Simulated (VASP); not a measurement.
# Fe (Im-3m) in VASP: a series of runs

Runs on Fe. Level: r2SCAN. Tasks: single point.

Everything below comes from runs of VASP 6.6.1. Logs are shortened: lines on timing, memory, paths and dates and some standing lists are left out, and cuts for length are marked.

### Step 1. The cell of the first run

It takes space group Im-3m (No. 229, cubic). The conventional cell has a = 2.865 Å, b = 2.865 Å, c = 2.865 Å, α = 90.00°, β = 90.00°, γ = 90.00°. Within 3.3 Å of Fe (site symmetry m-3m) lie 14 Fe at 2.48 to 2.87 Å.

### Step 2. Single point, r2SCAN

File POSCAR:

```
Fe
1.0
   -1.4327000000      1.4327000000      1.4327000000
    2.8654000000     -2.8654000000      2.8654000000
    1.4327000000      1.4327000000     -1.4327000000
Fe
2
Direct
    0.0000000000      0.0000000000      0.0000000000
    0.0000000000      0.5000000000      0.0000000000
```

File INCAR.step1:

```
SYSTEM = Fe
PREC = Accurate
ENCUT = 660
ISMEAR = -1
SIGMA = 0.05
LREAL = .False.
LASPH = .True.
NELM = 120
NBANDS = 15
GGA = PE
ALGO = Normal
EDIFF = 1E-5
LWAVE = .True.
LCHARG = .False.
GGA_COMPAT = .False.
```

File INCAR.step2:

```
SYSTEM = Fe
PREC = Accurate
ENCUT = 660
EDIFF = 1E-6
ISMEAR = -1
SIGMA = 0.05
LREAL = .False.
LASPH = .True.
NELM = 120
ALGO = Normal
ISIF = 2
LWAVE = .False.
LCHARG = .False.
METAGGA = R2SCAN
LMIXTAU = .True.
NBANDS = 15
ISTART = 1
GGA_COMPAT = .False.
```

File KPOINTS:

```
regular mesh
0
Gamma
  12 6 12
  0 0 0
```

Potentials or basis: VASP PAW PBE potentials, release 64 (Fe).

Run with:

```
$ cat potpaw_PBE.64/Fe/POTCAR > POTCAR
$ cp INCAR.step1 INCAR
$ mpirun -np 1 vasp_std > vasp.out
$ cp INCAR.step2 INCAR
$ mpirun -np 1 vasp_std > vasp.out
```

OUTCAR:

```text
SYSTEM = Fe
   PREC = Accurate
   ENCUT = 660
   EDIFF = 1E-6
   ISMEAR = -1
   LREAL = .False.
   LASPH = .True.
   NELM = 120
   ISIF = 2
   METAGGA = R2SCAN
   ISTART = 1

 ion  position               nearest neighbor table
   1  0.000  0.000  0.000-   2 2.48   2 2.48   2 2.48   2 2.48   2 2.87   2 2.87   2 2.87   2 2.87

   2  0.000  0.500  0.000-   1 2.48   1 2.48   1 2.48   1 2.48   1 2.87   1 2.87   1 2.87   1 2.87

  LATTYP: Found a base centered orthorhombic cell.
 ALAT       =     2.8654000000
 B/A-ratio  =     1.4142135624
 C/A-ratio  =     1.4142135624

  Lattice vectors:

 A1 = (   1.4327000000,   1.4327000000,  -1.4327000000)
 A2 = (  -1.4327000000,   1.4327000000,   1.4327000000)
 A3 = (   2.8654000000,   0.0000000000,   2.8654000000)

Analysis of symmetry for initial positions (statically):
=====================================================================
 Subroutine PRICEL returns following result:

  LATTYP: Found a body centered cubic cell.
 ALAT       =     2.8654000000

  Lattice vectors:

 A1 = (  -1.4327000000,   1.4327000000,   1.4327000000)
 A2 = (   1.4327000000,  -1.4327000000,   1.4327000000)
 A3 = (   1.4327000000,   1.4327000000,  -1.4327000000)

   2 primitive cells build up your supercell.

 Routine SETGRP: Setting up the symmetry group for a
 base centered orthorhombic supercell.

 Subroutine GETGRP returns: Found  8 space group operations
 (whereof  8 operations were pure point group operations)
 out of a pool of  8 trial point group operations.

The static configuration has the point symmetry D_2h.

Analysis of symmetry for dynamics (positions and initial velocities):
=====================================================================
 Subroutine PRICEL returns following result:

  LATTYP: Found a body centered cubic cell.
 ALAT       =     2.8654000000

  Lattice vectors:

 A1 = (  -1.4327000000,   1.4327000000,   1.4327000000)
 A2 = (   1.4327000000,  -1.4327000000,   1.4327000000)
 A3 = (   1.4327000000,   1.4327000000,  -1.4327000000)

   2 primitive cells build up your supercell.

 Routine SETGRP: Setting up the symmetry group for a
 base centered orthorhombic supercell.

 Subroutine GETGRP returns: Found  8 space group operations
 (whereof  8 operations were pure point group operations)
 out of a pool of  8 trial point group operations.

The dynamic configuration has the point symmetry D_2h.

 Subroutine INISYM returns: Found  8 space group operations
 (whereof  8 operations are pure point group operations),
 and found     2 'primitive' translations

----------------------------------------------------------------------------------------

                                     Primitive cell

  volume of cell :      11.7632

  direct lattice vectors                    reciprocal lattice vectors
    -1.432700000  1.432700000  1.432700000     0.000000000  0.348991415  0.348991415
     1.432700000 -1.432700000  1.432700000     0.348991415  0.000000000  0.348991415
     1.432700000  1.432700000 -1.432700000     0.348991415  0.348991415  0.000000000

  length of vectors
     2.481509192  2.481509192  2.481509192     0.493548392  0.493548392  0.493548392

  position of ions in fractional coordinates (direct lattice)
     0.000000000  0.000000000  0.000000000

  ion indices of the primitive-cell ions
   primitive index   ion index
                 1           1

----------------------------------------------------------------------------------------

 KPOINTS: regular mesh

Automatic generation of k-mesh.
 Grid dimensions read from file:
 generate k-points for:   12    6   12

 Generating k-lattice:

  Cartesian coordinates                     Fractional coordinates (reciprocal lattice)
     0.000000000  0.029082618  0.029082618     0.083333333  0.000000000  0.000000000
     0.029082618  0.000000000  0.029082618     0.000000000  0.166666667  0.000000000
     0.029082618  0.029082618  0.000000000     0.000000000  0.000000000  0.083333333

  Length of vectors
     0.041129033  0.041129033  0.041129033

  Shift w.r.t. Gamma in fractional coordinates (k-lattice)
     0.000000000  0.000000000  0.000000000

 Subroutine IBZKPT returns following result:
 ===========================================

 Found    154 irreducible k-points:

 Following reciprocal coordinates:
            Coordinates               Weight
  0.000000  0.000000  0.000000      1.000000
  0.083333  0.000000  0.000000      8.000000
  0.166667  0.000000  0.000000      8.000000
  0.250000  0.000000  0.000000      8.000000
  0.333333  0.000000  0.000000      8.000000
  0.416667  0.000000  0.000000      8.000000
[... 16 lines left out ...]
 -0.333333  0.333333  0.000000      4.000000
  0.000000  0.500000  0.000000      1.000000
 [... further k-points ...]
   k-points           NKPTS =    154   k-points in BZ     NKDIM =    154   number of bands    NBANDS=     15
   number of dos      NEDOS =    301   number of ions     NIONS =      2
   total plane-waves  NPLWV =  24192
   dimension x,y,z NGX =    24 NGY =   42 NGZ =   24
   dimension x,y,z NGXF=    48 NGYF=   84 NGZF=   48
   ions per type =               2
   NGX,Y,Z   is equivalent  to a cutoff of  16.08, 14.07, 16.08 a.u.
   NGXF,Y,Z  is equivalent  to a cutoff of  32.16, 28.14, 32.16 a.u.
 SYSTEM =  Fe
   PREC   = accura    normal or accurate (medium, high low for compatibility)
   ISTART =      1    job   : 0-new  1-cont  2-samecut
   ICHARG =      0    charge: 1-file 2-atom 10-const
   ISPIN  =      1    spin polarized calculation?
   LNONCOLLINEAR =      F non collinear calculations
   LSORBIT =      F    spin-orbit coupling
   LASPH  =      T    aspherical Exc in radial PAW
   ENCUT  =  660.0 eV  48.51 Ry    6.96 a.u.   5.20 10.40  5.20*2*pi/ulx,y,z
   NELM   =    120;   NELMIN=  2; NELMDL=  0     # of ELM steps
   EDIFF  = 0.1E-05   stopping-criterion for ELM
   LREAL  =      F    real-space projection
   EDIFFG = 0.1E-04   stopping-criterion for IOM
   NSW    =      0    number of steps for IOM
   IBRION =     -1    ionic relax: 0-MD 1-quasi-New 2-CG
   NFREE  =      0    steps in history (QN), initial steepest desc. (CG)
   ISIF   =      2    stress and relaxation
   ISYM   =      2    0-nonsym 1-usesym 2-fastsym
   POTIM  = 0.5000    time-step for ionic-motion
   TEBEG  =    0.0;   TEEND  =   0.0 temperature during run
   PSTRESS=    0.0 pullay stress
   NELECT =      16.0000    total number of electrons
   NUPDOWN=      -1.0000    fix difference up-down
   EMIN   =  10.00;   EMAX   =-10.00  energy-range for DOS
   EFERMI =   0.00;   METHOD = LEGACY
   ISMEAR =    -1;   SIGMA  =   0.05  broadening in eV -4-tet -1-fermi 0-gaus
   EFERMI_NEDOS =   21; number of points for ismear=-14 and -15
   IALGO  =     38    algorithm
   IMIX   =      4    mixing-type and parameters
     AMIX     =   0.40;   BMIX     =  1.00
     AMIX_MAG =   1.60;   BMIX_MAG =  1.00
  volume/ion in A,a.u.               =      11.76        79.38
  Fermi-wavevector in a.u.,A,eV,Ry     =   1.439670  2.720581 28.200104  2.072649
  Thomas-Fermi vector in A             =   2.558500
   LORBIT       =      0    0 simple, 1 ext, 2 COOP (PROOUT), +10 PAW based schemes
   METAGGA = R2SCAN    functional components
   LHFCALC =     F    Hartree Fock is set to
   AEXX    =    0.0000 exact exchange contribution
   IVDW    =     0    specifies the selected vdW correction
   LEPSILON=     F    determine dielectric tensor
   LRPA    =     F    only Hartree local field effects (RPA)
 non-spin polarized calculation
  energy-cutoff  :      660.00
  volume of cell :       23.53
 maximum number of plane-waves:       922
 NGX is ok and might be reduce to    24

 number of electron      15.9999997 magnetization

 Free energy of the ion-electron system (eV)
  ---------------------------------------------------
  ext. energy  EPLUGINS =         0.00000000
  ---------------------------------------------------
  free energy    TOTEN  =       -26.26721926 eV

  energy without entropy =      -26.20960141  energy(sigma->0) =      -26.23841034

 E-fermi :   5.4106     XC(G=0): -14.0804

 val. band max:        5.4044081820   @ k =   0.5000   0.1667   0.2500
 cond. band min:       5.4164767295   @ k =  -0.2500  -0.3333   0.0833
 fundamental gap:      0.0120685475
 Fermi energy:         5.4105761884

 k-point     1 :       0.0000    0.0000    0.0000
  band No.  band energies     occupation
      1      -3.3045      2.00000
      2       0.9331      2.00000
      3       2.6033      2.00000
      4       3.7426      2.00000
      5       3.7426      2.00000
      6       3.7426      2.00000
      7       5.3517      1.52893
      8       5.4271      0.83608
      9       5.4271      0.83607
     10       5.6359      0.02183
     11       5.7708      0.00148
     12       6.4619      0.00000
     13      13.1740      0.00000
     14      24.2820      0.00000
     15      26.3251      0.00000

 k-point     2 :       0.0833    0.0000    0.0000
  band No.  band energies     occupation
      1      -3.0126      2.00000
      2       1.0630      2.00000
      3       2.6434      2.00000
      4       3.6609      2.00000
      5       3.7315      2.00000
      6       3.8980      2.00000
      7       4.6594      2.00000
      8       5.3282      1.67738
      9       5.3455      1.57246
     10       5.4338      0.77156
     11       5.8416      0.00036
     12       7.2098      0.00000
     13      13.6175      0.00000
     14      22.9801      0.00000
     15      25.6594      0.00000

 k-point     3 :       0.1667    0.0000    0.0000
  band No.  band energies     occupation
      1      -2.1743      2.00000
      2       1.4147      2.00000
      3       2.7119      2.00000
      4       3.4419      2.00000
      5       3.6287      2.00000
      6       3.6638      2.00000
      7       4.3378      2.00000
      8       5.1985      1.97163
      9       5.2592      1.90764
     10       5.4572      0.56508
     11       5.7483      0.00233
     12       7.9235      0.00000
     13      14.9718      0.00000
     14      20.1041      0.00000
     15      25.6162      0.00000

 k-point     4 :       0.2500    0.0000    0.0000
  band No.  band energies     occupation
      1      -0.9392      2.00000
      2       1.7081      2.00000
      3       2.6799      2.00000
      4       3.1524      2.00000
      5       3.1718      2.00000
      6       3.5626      2.00000
      7       4.9804      1.99963
      8       5.1589      1.98704
      9       5.2166      1.95948
     10       5.5014      0.27976
     11       5.7035      0.00570
     12       8.1605      0.00000
     13      16.7215      0.00000
     14      17.7773      0.00000
     15      21.5865      0.00000
[... 307 lines left out ...]
 k-point    22 :      -0.4167    0.3333    0.0000
  band No.  band energies     occupation
      1       0.9000      2.00000
      2       1.9707      2.00000
      3       2.6709      2.00000
      4       2.8655      2.00000
      5       3.2116      2.00000
      6       3.2410      2.00000
      7       5.1184      1.99422
      8       5.3580      1.48211
      9       5.6624      0.01291
     10       5.6972      0.00646
     11       6.6325      0.00000
     12      10.0526      0.00000
     13      14.0271      0.00000
     14      16.8367      0.00000
     15      18.2556      0.00000

 k-point    23 :      -0.3333    0.3333    0.0000
  band No.  band energies     occupation
      1      -0.2429      2.00000
      2       2.2379      2.00000
      3       2.8401      2.00000
      4       2.8401      2.00000
      5       3.1523      2.00000
      6       3.1889      2.00000
      7       5.0382      1.99884
      8       5.4835      0.37723
      9       5.5393      0.14161
     10       5.5393      0.14161
     11       5.7132      0.00469
     12      12.4612      0.00000
     13      12.4612      0.00000
     14      15.2792      0.00000
     15      21.6426      0.00000

 k-point    24 :       0.0000    0.5000    0.0000
  band No.  band energies     occupation
      1      -0.9392      2.00000
      2      -0.9392      2.00000
      3       3.1524      2.00000
      4       3.1524      2.00000
      5       3.5626      2.00000
      6       3.5626      2.00000
      7       4.9804      1.99963
      8       4.9804      1.99963
      9       5.1589      1.98704
     10       5.1589      1.98704
     11       5.5014      0.27976
     12       5.5014      0.27976
     13      21.5865      0.00000
     14      21.5865      0.00000
     15      27.2172      0.00000

 [... further k-points ...]

------------------------ aborting loop because EDIFF is reached ----------------------------------------

  FORCE on cell =-STRESS in cart. coord.  units (eV):
  Direction    XX          YY          ZZ          XY          YZ          ZX
  --------------------------------------------------------------------------------------
  -------------------------------------------------------------------------------------
  Total       -4.5418191     -4.5415732     -4.5418191     -0.0000000      0.0000000     -0.0000873
  in kB     -309.3033673   -309.2866161   -309.3033673     -0.0000000      0.0000000     -0.0059479
  external PRESSURE =    -309.2977836 kB  Pullay stress =       0.0000000 kB

 VOLUME and BASIS-vectors are now :
 -----------------------------------------------------------------------------
  energy-cutoff  :      660.00
  volume of cell :       23.53
      direct lattice vectors                 reciprocal lattice vectors
    -1.432700000  1.432700000  1.432700000     0.000000000  0.348991415  0.348991415
     2.865400000 -2.865400000  2.865400000     0.174495707  0.000000000  0.174495707
     1.432700000  1.432700000 -1.432700000     0.348991415  0.348991415  0.000000000

 POSITION                                       TOTAL-FORCE (eV/Angst)
 -----------------------------------------------------------------------------------
      0.00000      0.00000      0.00000        -0.000000     -0.000000     -0.000000
      1.43270     -1.43270      1.43270         0.000000      0.000000      0.000000
 -----------------------------------------------------------------------------------
    total drift:                                0.000000     -0.000000      0.000000

  FREE ENERGIE OF THE ION-ELECTRON SYSTEM (eV)
  ---------------------------------------------------
  free  energy   TOTEN  =       -26.2672192613 eV

  energy  without entropy=      -26.2096014141  energy(sigma->0) =      -26.23841034
```

Wall time 9.8 min (1 thread of Oxide Virtual Turin-like, shared host); peak memory 0.18 GiB.

What came out:

```yaml
Free_energy: -26.2672 eV
Pressure: -30.9 GPa
Band_gap_on_the_k_mesh: zero (bands 8 and 9 overlap by 1.54 eV)
```

Levels at points of the mesh, in eV from the Fermi level:
| k point | band 6 | band 7 | band 8 | band 9 | band 10 | band 11 |
| --- | --- | --- | --- | --- | --- | --- |
| (0.00, 0.00, 0.00) | -1.67 | -0.06 | 0.02 | 0.02 | 0.23 | 0.36 |
| (0.50, 0.00, 0.00) | -0.06 | 0.23 | 0.23 | 0.36 | 0.36 | 1.05 |
| (0.00, 0.50, 0.00) | -1.85 | -0.43 | -0.43 | -0.25 | -0.25 | 0.09 |
| (0.50, 0.50, 0.00) | -2.24 | -0.19 | -0.19 | 0.29 | 0.29 | 2.75 |
| (0.50, 0.00, 0.50) | 0.23 | 0.36 | 0.78 | 0.78 | 0.78 | 1.05 |
| (0.50, 0.50, 0.50) | -1.32 | -0.62 | -0.62 | 0.92 | 0.92 | 5.43 |

Caveat: the cell stands under tension; the PAW data sets were made with another functional, which shifts forces and pressure a little; the run has no spin polarisation. Spin polarisation is off, so any magnetic state and its effect on volume and gap are missing.

(Continued in part 2 of 2.)

The gap in the log of VASP goes by the Fermi energy; the results here count the filled bands.